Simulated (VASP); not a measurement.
# AlO2 (R3m) in VASP: notebook, part 3 of 3

VASP 6.6.1.

## (4) Single point, PBE, collinear spin, ferromagnetic start

INCAR reads:

```
ALGO = Normal
EDIFF = 1E-7
ENCUT = 520
GGA = PE
ISIF = 2
ISMEAR = 0
ISPIN = 2
LASPH = True
LCHARG = True
LELF = True
LORBIT = 11
LREAL = False
LVHAR = True
LWAVE = False
MAGMOM = 0 0 1 1 1 1
NBANDS = 28
NELM = 150
PREC = Accurate
SIGMA = 0.1
```

KPOINTS reads:

```
k-points
0
Gamma
  6 6 6
```

POSCAR reads:

```
AlO2
1.0
    2.2762257900      1.3141795700      3.6748121200
   -2.2762257900      1.3141795700      3.6748121200
    0.0000000000     -2.6283591400      3.6748121200
Al O
2 4
Direct
    0.7962158700      0.7962158700      0.7962158700
    0.1973551100      0.1973551100      0.1973551100
    0.4981296400      0.0665282100      0.4981296400
    0.4981296400      0.4981296400      0.0665282100
    0.0665282100      0.4981296400      0.4981296400
    0.9463506800      0.9463506800      0.9463506800
```

Potentials or basis: VASP PAW PBE potentials, release 64 (Al, O).

The run is started by

```sh
$ cat potpaw_PBE.64/Al/POTCAR potpaw_PBE.64/O/POTCAR > POTCAR
$ mpirun -np 1 vasp_std > vasp.out
```

OUTCAR:

```text
EDIFF = 1E-7
   ENCUT = 520
   GGA = PE
   ISIF = 2
   ISMEAR = 0
   ISPIN = 2
   LASPH = True
   LORBIT = 11
   LREAL = False
   NELM = 150
   PREC = Accurate

 ion  position               nearest neighbor table
   1  0.796  0.796  0.796-   6 1.66   4 1.91   5 1.91   3 1.91   2 2.73   2 2.73   2 2.73
   2  0.197  0.197  0.197-   4 2.07   3 2.07   5 2.07   1 2.73   1 2.73   1 2.73
   3  0.498  0.067  0.498-   1 1.91   4 1.96   5 1.96   2 2.07
   4  0.498  0.498  0.067-   1 1.91   3 1.96   5 1.96   2 2.07
   5  0.067  0.498  0.498-   1 1.91   4 1.96   3 1.96   2 2.07
   6  0.946  0.946  0.946-   1 1.66

  LATTYP: Found a trigonal (rhomboedric) cell.
 ALAT       =     4.5180212379
 COS(alpha) =     0.4923502942

  Lattice vectors:

 A1 = (   2.2762257900,   1.3141795700,   3.6748121200)
 A2 = (  -2.2762257900,   1.3141795700,   3.6748121200)
 A3 = (   0.0000000000,  -2.6283591400,   3.6748121200)

Analysis of symmetry for initial positions (statically):
=====================================================================
 Subroutine PRICEL returns:
 Original cell was already a primitive cell.

 Routine SETGRP: Setting up the symmetry group for a
 trigonal (rhombohedral) supercell.

 Subroutine GETGRP returns: Found  6 space group operations
 (whereof  6 operations were pure point group operations)
 out of a pool of 12 trial point group operations.

The static configuration has the point symmetry C_3v.

Analysis of symmetry for dynamics (positions and initial velocities):
=====================================================================
 Subroutine PRICEL returns:
 Original cell was already a primitive cell.

 Routine SETGRP: Setting up the symmetry group for a
 trigonal (rhombohedral) supercell.

 Subroutine GETGRP returns: Found  6 space group operations
 (whereof  6 operations were pure point group operations)
 out of a pool of 12 trial point group operations.

The dynamic configuration has the point symmetry C_3v.

Analysis of structural, dynamic, and magnetic symmetry:
=====================================================================
 Subroutine PRICEL returns:
 Original cell was already a primitive cell.

 Routine SETGRP: Setting up the symmetry group for a
 trigonal (rhombohedral) supercell.

 Subroutine GETGRP returns: Found  6 space group operations
 (whereof  6 operations were pure point group operations)
 out of a pool of 12 trial point group operations.

The overall configuration has the point symmetry C_3v.

 Subroutine INISYM returns: Found  6 space group operations
 (whereof  6 operations are pure point group operations),
 and found     1 'primitive' translations

----------------------------------------------------------------------------------------

                                     Primitive cell

  volume of cell :      65.9563

  direct lattice vectors                    reciprocal lattice vectors
     2.276225790  1.314179570  3.674812120     0.219661864  0.126821837  0.090707585
    -2.276225790  1.314179570  3.674812120    -0.219661864  0.126821837  0.090707585
     0.000000000 -2.628359140  3.674812120     0.000000000 -0.253643673  0.090707585

  length of vectors
     4.518021238  4.518021238  4.518021236     0.269375164  0.269375164  0.269375164

  position of ions in fractional coordinates (direct lattice)
[... 93 lines left out ...]
   ISIF   =      2    stress and relaxation
   ISYM   =      2    0-nonsym 1-usesym 2-fastsym
   POTIM  = 0.5000    time-step for ionic-motion
   TEBEG  =    0.0;   TEEND  =   0.0 temperature during run
   PSTRESS=    0.0 pullay stress
   NELECT =      30.0000    total number of electrons
   NUPDOWN=      -1.0000    fix difference up-down
   EMIN   =  10.00;   EMAX   =-10.00  energy-range for DOS
   EFERMI =   0.00;   METHOD = LEGACY
   ISMEAR =     0;   SIGMA  =   0.10  broadening in eV -4-tet -1-fermi 0-gaus
   EFERMI_NEDOS =   21; number of points for ismear=-14 and -15
   IALGO  =     38    algorithm
   IMIX   =      4    mixing-type and parameters
     AMIX     =   0.40;   BMIX     =  1.00
     AMIX_MAG =   1.60;   BMIX_MAG =  1.00
  volume/ion in A,a.u.               =      10.99        74.18
  Fermi-wavevector in a.u.,A,eV,Ry     =   1.259012  2.379187 21.566737  1.585110
  Thomas-Fermi vector in A             =   2.392593
   LORBIT       =     11    0 simple, 1 ext, 2 COOP (PROOUT), +10 PAW based schemes
   GGA     = PE    functional components
   LHFCALC =     F    Hartree Fock is set to
   AEXX    =    0.0000 exact exchange contribution
   IVDW    =     0    specifies the selected vdW correction
   LEPSILON=     F    determine dielectric tensor
   LRPA    =     F    only Hartree local field effects (RPA)
 spin polarized calculation
 Gauss-broadening in eV      SIGMA  =   0.10
  energy-cutoff  :      520.00
  volume of cell :       65.96
 maximum number of plane-waves:      1807
 NGX is ok and might be reduce to    36
   NGX = 17   NGY = 17   NGZ = 17

 number of electron      29.9999996 magnetization       0.6975138

 Free energy of the ion-electron system (eV)
  ---------------------------------------------------
  ext. energy  EPLUGINS =         0.00000000
  ---------------------------------------------------
  free energy    TOTEN  =       -29.07744113 eV

  energy without entropy =      -29.06080469  energy(sigma->0) =      -29.06912291

 E-fermi :   4.6646     XC(G=0): -10.4836

 val. band max:        4.6635196748   @ k =   0.3333   0.1667   0.0000
 cond. band min:       4.6754518105   @ k =   0.5000   0.1667   0.1667
 fundamental gap:      0.0119321357
 Fermi energy:         4.6646086550

 spin component 1

 k-point     1 :       0.0000    0.0000    0.0000
  band No.  band energies     occupation
      1     -15.9282      1.00000
      2     -12.6766      1.00000
      3     -12.4146      1.00000
      4     -12.4146      1.00000
      5      -3.5395      1.00000
      6      -0.9471      1.00000
[... 709 lines left out ...]
     26      18.0682      0.00000
     27      18.7598      0.00000

 [... further k-points ...]

 spin component 2

 k-point     1 :       0.0000    0.0000    0.0000
  band No.  band energies     occupation
      1     -15.6841      1.00000
      2     -12.5321      1.00000
      3     -12.1024      1.00000
      4     -12.1024      1.00000
      5      -3.4290      1.00000
      6      -0.6066      1.00000
[... 709 lines left out ...]
     26      18.1475      0.00000
     27      18.8155      0.00000

 [... further k-points ...]

 [bands above 27 left out]

------------------------ aborting loop because EDIFF is reached ----------------------------------------

  FORCE on cell =-STRESS in cart. coord.  units (eV):
  Direction    XX          YY          ZZ          XY          YZ          ZX
  --------------------------------------------------------------------------------------
  -------------------------------------------------------------------------------------
  Total        7.7498787      7.7498787     -9.3401827      0.0000000      0.0000000      0.0000000
  in kB      188.2560956    188.2560949   -226.8869485      0.0000000      0.0000000      0.0000000
  external PRESSURE =      49.8750807 kB  Pullay stress =       0.0000000 kB

 VOLUME and BASIS-vectors are now :
 -----------------------------------------------------------------------------
  energy-cutoff  :      520.00
  volume of cell :       65.96
      direct lattice vectors                 reciprocal lattice vectors
     2.276225790  1.314179570  3.674812120     0.219661864  0.126821837  0.090707585
    -2.276225790  1.314179570  3.674812120    -0.219661864  0.126821837  0.090707585
     0.000000000 -2.628359140  3.674812120     0.000000000 -0.253643673  0.090707585

 POSITION                                       TOTAL-FORCE (eV/Angst)
 -----------------------------------------------------------------------------------
      0.00000      0.00000      8.77783         0.000000     -0.000000     -5.207807
      0.00000      0.00000      2.17573         0.000000      0.000000      3.656526
      0.98242     -0.56720      3.90554         2.038575     -1.176972      0.790399
      0.00000      1.13440      3.90554         0.000000      2.353944      0.790399
     -0.98242     -0.56720      3.90554        -2.038575     -1.176972      0.790399
      0.00000      0.00000     10.43298         0.000000      0.000000     -0.819916
 -----------------------------------------------------------------------------------
    total drift:                                0.000000     -0.000000      0.000672

  FREE ENERGIE OF THE ION-ELECTRON SYSTEM (eV)
  ---------------------------------------------------
  free  energy   TOTEN  =       -29.0774411307 eV

  energy  without entropy=      -29.0608046897  energy(sigma->0) =      -29.06912291

 total charge

# of ion       s       p       d       tot
------------------------------------------
    1        0.363   0.448   0.000   0.811
    2        0.396   0.219   0.000   0.616
    3        1.614   3.241   0.000   4.855
    4        1.614   3.241   0.000   4.855
    5        1.614   3.241   0.000   4.855
    6        1.614   3.329   0.000   4.943
--------------------------------------------------
tot          7.216  13.720   0.000  20.935

 magnetization (x)

# of ion       s       p       d       tot
------------------------------------------
    1       -0.001  -0.002   0.000  -0.004
    2        0.029   0.002   0.000   0.031
    3        0.003   0.160   0.000   0.163
    4        0.003   0.160   0.000   0.163
    5        0.003   0.160   0.000   0.163
    6        0.000   0.071   0.000   0.072
--------------------------------------------------
tot          0.038   0.552   0.000   0.589
```

Wall time 2.6 min (1 thread of Intel Xeon Platinum 8488C (Sapphire Rapids), shared host); peak memory 0.27 GiB.

What came out:

```yaml
Free_energy: -29.0774 eV
Pressure: 5.0 GPa
Largest_force: 5.208 eV/Å
Net_moment: 0.70 μB per cell
Site_moments: Al -0.00, +0.03; O +0.16, +0.07 μB
Valence_electrons_inside_the_program's_atomic_spheres: Al 0.81, 0.62; O 4.86, 4.94
```

Forces in eV/Å, atoms in the order of the input:
```
Al   0.000  0.000 -5.208
Al   0.000  0.000  3.657
O    2.039 -1.177  0.790
O    0.000  2.354  0.790
O   -2.039 -1.177  0.790
O    0.000  0.000 -0.820
```

Caveat: forces of over 1 eV/Å act on the atoms, so gaps and moduli don't describe the material at rest.

## (5) The runs side by side

| task | spin | cell | cutoff (eV) | gap on the mesh (eV) | pressure (GPa) | largest force (eV/Å) |
| --- | --- | --- | --- | --- | --- | --- |
| single point | off | as given | 520 | none | 4.6 | 5.27 |
| relaxation of cell and atoms | off | relaxed | 600 | none | 0.0 | 0.04 |
| single point | collinear, ferromagnetic start | as given | 520 | none | 5.0 | 5.21 |

Alike in all rows: level PBE; potentials or basis VASP PAW PBE potentials, release 64 (Al, O); k mesh 6 × 6 × 6; smearing gaussian 0.1 eV.

Caveats: forces of over 1 eV/Å act on the atoms, so gaps and moduli don't describe the material at rest (some runs).

Absolute energies hang on the potentials; compare differences alone.
